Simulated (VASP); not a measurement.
# HfN in VASP: single point with PBEsol

Aim: the single point of HfN with PBEsol.

Everything below comes from runs of VASP 6.6.1. Logs are shortened: lines on timing, memory, paths and dates and some standing lists are left out, and cuts for length are marked.

### Step 1. The cell of the first run

The cell holds a slab with vacuum, 14 atoms: a = 3.183 Å, b = 4.502 Å, c = 24.549 Å, α = 90.00°, β = 90.00°, γ = 90.00°.

### Step 2. Single point, PBEsol

INCAR

```
SYSTEM = HfN
PREC = Accurate
ENCUT = 520
EDIFF = 1E-7
ISMEAR = 0
SIGMA = 0.1
LREAL = .False.
LASPH = .True.
NELM = 80
ALGO = Normal
ISIF = 2
LWAVE = .False.
LCHARG = .True.
LDIPOL = .True.
IDIPOL = 3
DIPOL = 0.5 0.5 0.500
GGA = PS
LELF = .True.
LVHAR = .True.
LVACPOTAV = .True.
NBANDS = 66
```

KPOINTS

```
regular mesh
0
Gamma
  11 8 1
  0 0 0
```

POSCAR

```
HfN
1.0
    3.1830776067      0.0000000000      0.0000000000
    0.0000000000      4.5015515214      0.0000000000
    0.0000000000      0.0000000000     24.5492328200
Hf N
7 7
Direct
    0.5000000000      0.0000000000      0.3090752278
    0.0000000000      0.5000000000      0.3676282099
    0.5000000000      0.0000000000      0.4342363484
    0.0000000000      0.5000000000      0.5000000010
    0.5000000000      0.0000000000      0.5657636566
    0.0000000000      0.5000000000      0.6323717898
    0.5000000000      0.0000000000      0.6909247595
    0.5000000000      0.5000000000      0.3091249113
    0.0000000000      0.0000000000      0.3689064100
    0.5000000000      0.5000000000      0.4360191920
    0.0000000000      0.0000000000      0.5000000029
    0.5000000000      0.5000000000      0.5639808069
    0.0000000000      0.0000000000      0.6310935953
    0.5000000000      0.5000000000      0.6908750886
```

Potentials or basis: VASP PAW PBE potentials, release 64 (Hf_pv, N).

Started as:

```sh
$ cat potpaw_PBE.64/Hf_pv/POTCAR potpaw_PBE.64/N/POTCAR > POTCAR
$ mpirun -np 1 vasp_std > vasp.out
```

OUTCAR:

```text
SYSTEM = HfN
   PREC = Accurate
   ENCUT = 520
   EDIFF = 1E-7
   ISMEAR = 0
   LREAL = .False.
   LASPH = .True.
   NELM = 80
   ISIF = 2
   GGA = PS

 ion  position               nearest neighbor table
   1  0.500  0.000  0.309-   9 2.17   9 2.17   8 2.25   8 2.25   3 3.07   2 3.11   2 3.11   2 3.11
                             2 3.11
   2  0.000  0.500  0.368-   8 2.14   8 2.14   9 2.25   9 2.25  10 2.31  10 2.31   1 3.11   1 3.11
                             1 3.11   1 3.11   3 3.21   3 3.21   3 3.21   3 3.21   4 3.25
   3  0.500  0.000  0.434-  10 2.25  10 2.25   9 2.26   9 2.26  11 2.27  11 2.27   1 3.07   4 3.19
                             4 3.19   4 3.19   4 3.19   2 3.21   2 3.21   2 3.21   2 3.21   5 3.23
   4  0.000  0.500  0.500-  12 2.24  12 2.24  10 2.24  10 2.24  11 2.25  11 2.25   3 3.19   3 3.19
                             3 3.19   3 3.19   5 3.19   5 3.19   5 3.19   5 3.19   6 3.25   2 3.25
   5  0.500  0.000  0.566-  12 2.25  12 2.25  13 2.26  13 2.26  11 2.27  11 2.27   7 3.07   4 3.19
                             4 3.19   4 3.19   4 3.19   6 3.21   6 3.21   6 3.21   6 3.21   3 3.23
   6  0.000  0.500  0.632-  14 2.14  14 2.14  13 2.25  13 2.25  12 2.31  12 2.31   7 3.11   7 3.11
                             7 3.11   7 3.11   5 3.21   5 3.21   5 3.21   5 3.21   4 3.25
   7  0.500  0.000  0.691-  13 2.17  13 2.17  14 2.25  14 2.25   5 3.07   6 3.11   6 3.11   6 3.11
                             6 3.11
   8  0.500  0.500  0.309-   2 2.14   2 2.14   1 2.25   1 2.25
   9  0.000  0.000  0.369-   1 2.17   1 2.17   2 2.25   2 2.25   3 2.26   3 2.26
  10  0.500  0.500  0.436-   4 2.24   4 2.24   3 2.25   3 2.25   2 2.31   2 2.31
  11  0.000  0.000  0.500-   4 2.25   4 2.25   5 2.27   5 2.27   3 2.27   3 2.27
  12  0.500  0.500  0.564-   4 2.24   4 2.24   5 2.25   5 2.25   6 2.31   6 2.31
  13  0.000  0.000  0.631-   7 2.17   7 2.17   6 2.25   6 2.25   5 2.26   5 2.26
  14  0.500  0.500  0.691-   6 2.14   6 2.14   7 2.25   7 2.25

  LATTYP: Found a simple orthorhombic cell.
 ALAT       =     3.1830776067
 B/A-ratio  =     1.4142135623
 C/A-ratio  =     7.7124204475

  Lattice vectors:

 A1 = (   3.1830776067,   0.0000000000,   0.0000000000)
 A2 = (   0.0000000000,   4.5015515214,   0.0000000000)
 A3 = (   0.0000000000,   0.0000000000,  24.5492328200)

Analysis of symmetry for initial positions (statically):
=====================================================================
 Subroutine PRICEL returns:
 Original cell was already a primitive cell.

 Routine SETGRP: Setting up the symmetry group for a
 simple orthorhombic supercell.

 Subroutine GETGRP returns: Found  8 space group operations
 (whereof  8 operations were pure point group operations)
 out of a pool of  8 trial point group operations.

The static configuration has the point symmetry D_2h.

Analysis of symmetry for dynamics (positions and initial velocities):
=====================================================================
 Subroutine PRICEL returns:
 Original cell was already a primitive cell.

 Routine SETGRP: Setting up the symmetry group for a
 simple orthorhombic supercell.

 Subroutine GETGRP returns: Found  8 space group operations
 (whereof  8 operations were pure point group operations)
 out of a pool of  8 trial point group operations.

The dynamic configuration has the point symmetry D_2h.

 Subroutine INISYM returns: Found  8 space group operations
 (whereof  8 operations are pure point group operations),
 and found     1 'primitive' translations

----------------------------------------------------------------------------------------

                                     Primitive cell

  volume of cell :     351.7607

  direct lattice vectors                    reciprocal lattice vectors
     3.183077607  0.000000000  0.000000000     0.314161363  0.000000000  0.000000000
     0.000000000  4.501551521  0.000000000     0.000000000  0.222145630  0.000000000
     0.000000000  0.000000000 24.549232820     0.000000000  0.000000000  0.040734470

  length of vectors
     3.183077607  4.501551521 24.549232820     0.314161363  0.222145630  0.040734470

  position of ions in fractional coordinates (direct lattice)
     0.500000000  0.000000000  0.309075228
     0.000000000  0.500000000  0.367628210
     0.500000000  0.000000000  0.434236348
     0.000000000  0.500000000  0.500000001
     0.500000000  0.000000000  0.565763657
     0.000000000  0.500000000  0.632371790
     0.500000000  0.000000000  0.690924759
     0.500000000  0.500000000  0.309124911
     0.000000000  0.000000000  0.368906410
     0.500000000  0.500000000  0.436019192
     0.000000000  0.000000000  0.500000003
     0.500000000  0.500000000  0.563980807
     0.000000000  0.000000000  0.631093595
     0.500000000  0.500000000  0.690875089

  ion indices of the primitive-cell ions
   primitive index   ion index
                 1           1
                 2           2
                 3           3
                 4           4
                 5           5
                 6           6
                 7           7
                 8           8
                 9           9
                10          10
                11          11
                12          12
                13          13
                14          14

----------------------------------------------------------------------------------------

 KPOINTS: regular mesh

Automatic generation of k-mesh.
 Grid dimensions read from file:
 generate k-points for:   11    8    1

 Generating k-lattice:

  Cartesian coordinates                     Fractional coordinates (reciprocal lattice)
     0.028560124  0.000000000  0.000000000     0.090909091  0.000000000  0.000000000
     0.000000000  0.027768204  0.000000000     0.000000000  0.125000000  0.000000000
     0.000000000  0.000000000  0.040734470     0.000000000  0.000000000  1.000000000

  Length of vectors
     0.028560124  0.027768204  0.040734470

  Shift w.r.t. Gamma in fractional coordinates (k-lattice)
     0.000000000  0.000000000  0.000000000

 Subroutine IBZKPT returns following result:
 ===========================================

 Found     30 irreducible k-points:

 Following reciprocal coordinates:
            Coordinates               Weight
  0.000000  0.000000  0.000000      1.000000
  0.090909  0.000000  0.000000      2.000000
  0.181818  0.000000  0.000000      2.000000
  0.272727  0.000000  0.000000      2.000000
  0.363636  0.000000  0.000000      2.000000
  0.454545  0.000000  0.000000      2.000000
[... 16 lines left out ...]
  0.363636  0.375000  0.000000      4.000000
  0.454545  0.375000  0.000000      4.000000
 [... further k-points ...]
   k-points           NKPTS =     30   k-points in BZ     NKDIM =     30   number of bands    NBANDS=     66
   number of dos      NEDOS =    301   number of ions     NIONS =     14
   total plane-waves  NPLWV = 165888
   dimension x,y,z NGX =    24 NGY =   36 NGZ =  192
   dimension x,y,z NGXF=    48 NGYF=   72 NGZF=  384
   ions per type =               7   7
   NGX,Y,Z   is equivalent  to a cutoff of  12.53, 13.30, 13.00 a.u.
   NGXF,Y,Z  is equivalent  to a cutoff of  25.07, 26.59, 26.00 a.u.
 SYSTEM =  HfN
   PREC   = accura    normal or accurate (medium, high low for compatibility)
   ISTART =      0    job   : 0-new  1-cont  2-samecut
   ICHARG =      2    charge: 1-file 2-atom 10-const
   ISPIN  =      1    spin polarized calculation?
   LNONCOLLINEAR =      F non collinear calculations
   LSORBIT =      F    spin-orbit coupling
   LASPH  =      T    aspherical Exc in radial PAW
   ENCUT  =  520.0 eV  38.22 Ry    6.18 a.u.   5.92  8.37 45.65*2*pi/ulx,y,z
   NELM   =     80;   NELMIN=  2; NELMDL= -5     # of ELM steps
   EDIFF  = 0.1E-06   stopping-criterion for ELM
   LREAL  =      F    real-space projection
   EDIFFG = 0.1E-05   stopping-criterion for IOM
   NSW    =      0    number of steps for IOM
   IBRION =     -1    ionic relax: 0-MD 1-quasi-New 2-CG
   NFREE  =      0    steps in history (QN), initial steepest desc. (CG)
   ISIF   =      2    stress and relaxation
   ISYM   =      2    0-nonsym 1-usesym 2-fastsym
   POTIM  = 0.5000    time-step for ionic-motion
   TEBEG  =    0.0;   TEEND  =   0.0 temperature during run
   PSTRESS=    0.0 pullay stress
   NELECT =     105.0000    total number of electrons
   NUPDOWN=      -1.0000    fix difference up-down
   EMIN   =  10.00;   EMAX   =-10.00  energy-range for DOS
   EFERMI =   0.00;   METHOD = LEGACY
   ISMEAR =     0;   SIGMA  =   0.10  broadening in eV -4-tet -1-fermi 0-gaus
   EFERMI_NEDOS =   21; number of points for ismear=-14 and -15
   IALGO  =     38    algorithm
   IMIX   =      4    mixing-type and parameters
     AMIX     =   0.40;   BMIX     =  1.00
     AMIX_MAG =   1.60;   BMIX_MAG =  1.00
  volume/ion in A,a.u.               =      25.13       169.56
  Fermi-wavevector in a.u.,A,eV,Ry     =   1.094096  2.067542 16.286803  1.197046
  Thomas-Fermi vector in A             =   2.230394
   LORBIT       =      0    0 simple, 1 ext, 2 COOP (PROOUT), +10 PAW based schemes
   GGA     = PS    functional components
   LHFCALC =     F    Hartree Fock is set to
   AEXX    =    0.0000 exact exchange contribution
   IVDW    =     0    specifies the selected vdW correction
   LEPSILON=     F    determine dielectric tensor
   LRPA    =     F    only Hartree local field effects (RPA)
 non-spin polarized calculation
 Gauss-broadening in eV      SIGMA  =   0.10
  energy-cutoff  :      520.00
  volume of cell :      351.76
 maximum number of plane-waves:      9532
 NGX is ok and might be reduce to    24
   NGX = 11   NGY = 17   NGZ = 91

 dipolmoment           0.000000      0.000000     -0.000000 electrons x Angstroem

 number of electron     104.9999982 magnetization

 dipolmoment           0.000000      0.000000      0.000000 electrons x Angstroem

 Free energy of the ion-electron system (eV)
  ---------------------------------------------------
  ext. energy  EPLUGINS =         0.00000000
  ---------------------------------------------------
  free energy    TOTEN  =      -155.51792794 eV

  energy without entropy =     -155.47894649  energy(sigma->0) =     -155.49843722

 E-fermi :   1.7495     XC(G=0):  -6.7815

 val. band max:        1.7401921256   @ k =   0.4545   0.0000   0.0000
 cond. band min:       1.7497652573   @ k =   0.0909   0.1250   0.0000
 fundamental gap:      0.0095731318
 Fermi energy:         1.7495377903

 k-point     1 :       0.0000    0.0000    0.0000
  band No.  band energies     occupation
      1     -30.0091      2.00000
      2     -29.9900      2.00000
      3     -29.9687      2.00000
      4     -29.8273      2.00000
      5     -29.8070      2.00000
      6     -29.7352      2.00000
[... 56 lines left out ...]
     63       3.8625      0.00000
     64       3.9895      0.00000

 k-point     2 :       0.0909    0.0000    0.0000
  band No.  band energies     occupation
      1     -30.0053      2.00000
      2     -29.9724      2.00000
      3     -29.9631      2.00000
      4     -29.8112      2.00000
      5     -29.8053      2.00000
      6     -29.7231      2.00000
[... 1463 lines left out ...]
     63       4.9351      0.00000
     64       5.0453      0.00000

 k-point    24 :       0.4545    0.3750    0.0000
  band No.  band energies     occupation
      1     -30.1459      2.00000
      2     -30.1151      2.00000
      3     -30.0354      2.00000
      4     -29.9511      2.00000
      5     -29.9124      2.00000
      6     -29.9053      2.00000
[... 56 lines left out ...]
     63       5.1052      0.00000
     64       5.2294      0.00000

 [... further k-points ...]

 [bands above 64 left out]

------------------------ aborting loop because EDIFF is reached ----------------------------------------

  FORCE on cell =-STRESS in cart. coord.  units (eV):
  Direction    XX          YY          ZZ          XY          YZ          ZX
  --------------------------------------------------------------------------------------
  -------------------------------------------------------------------------------------
  Total        0.4403138    -13.2065430     -1.5599983     -0.0000000      0.0000000      0.0000000
  in kB        2.0055131    -60.1523161     -7.1053804     -0.0000000      0.0000000      0.0000000
  external PRESSURE =     -21.7507278 kB  Pullay stress =       0.0000000 kB

 VOLUME and BASIS-vectors are now :
 -----------------------------------------------------------------------------
  energy-cutoff  :      520.00
  volume of cell :      351.76
      direct lattice vectors                 reciprocal lattice vectors
     3.183077607  0.000000000  0.000000000     0.314161363  0.000000000  0.000000000
     0.000000000  4.501551521  0.000000000     0.000000000  0.222145630  0.000000000
     0.000000000  0.000000000 24.549232820     0.000000000  0.000000000  0.040734470

 POSITION                                       TOTAL-FORCE (eV/Angst)
 -----------------------------------------------------------------------------------
      1.59154      0.00000      7.58756         0.000000      0.000000      0.096771
      0.00000      2.25078      9.02499        -0.000000      0.000000     -0.003553
      1.59154      0.00000     10.66017         0.000000      0.000000     -0.014974
      0.00000      2.25078     12.27462         0.000000      0.000000      0.000000
      1.59154      0.00000     13.88906         0.000000      0.000000      0.014974
      0.00000      2.25078     15.52424         0.000000      0.000000      0.003553
      1.59154      0.00000     16.96167         0.000000      0.000000     -0.096771
      1.59154      2.25078      7.58878         0.000000      0.000000      0.075588
      0.00000      0.00000      9.05637         0.000000      0.000000     -0.009547
      1.59154      2.25078     10.70394         0.000000     -0.000000     -0.013017
      0.00000      0.00000     12.27462         0.000000      0.000000      0.000000
      1.59154      2.25078     13.84530         0.000000     -0.000000      0.013017
      0.00000      0.00000     15.49286        -0.000000      0.000000      0.009547
      1.59154      2.25078     16.96045         0.000000      0.000000     -0.075588
 -----------------------------------------------------------------------------------
    total drift:                                0.000000      0.000000     -0.000047

  FREE ENERGIE OF THE ION-ELECTRON SYSTEM (eV)
  ---------------------------------------------------
  free  energy   TOTEN  =      -155.5179279407 eV

  energy  without entropy=     -155.4789464947  energy(sigma->0) =     -155.49843722

 vacuum level on the upper side and lower side of the slab         5.339         5.339
```

It took 15 min on 1 thread of AMD EPYC 9R45 (Zen 5), shared host; peak memory 0.71 GiB.

Results:

* Free energy: -155.5179 eV
* Largest force: 0.097 eV/Å
* Band gap on the k mesh: zero (an odd number of electrons rules out a gap without spin polarisation)

Forces on the atoms (eV/Å):
```
Hf   0.000  0.000  0.097
Hf   0.000  0.000 -0.004
Hf   0.000  0.000 -0.015
Hf   0.000  0.000  0.000
Hf   0.000  0.000  0.015
Hf   0.000  0.000  0.004
Hf   0.000  0.000 -0.097
N    0.000  0.000  0.076
N    0.000  0.000 -0.010
N    0.000  0.000 -0.013
N    0.000  0.000  0.000
N    0.000  0.000  0.013
N    0.000  0.000  0.010
N    0.000  0.000 -0.076
```

Levels at points of the mesh, in eV from the Fermi level:
```csv
k point,band 50,band 51,band 52,band 53,band 54,band 55,band 56,band 57
"(0.00, 0.00, 0.00)",-2.19,-1.02,-0.25,-0.06,0.08,0.18,0.37,0.45
"(0.00, 0.50, 0.00)",-2.20,-0.74,-0.71,0.08,0.15,1.06,1.35,2.65
```

Caveat: the PAW data sets were made with another functional, which shifts forces and pressure a little; spin-orbit coupling is left out, which moves the levels of the heavy elements; an odd number of electrons without spin polarisation forces a metal; a magnetic or distorted state may lie lower.
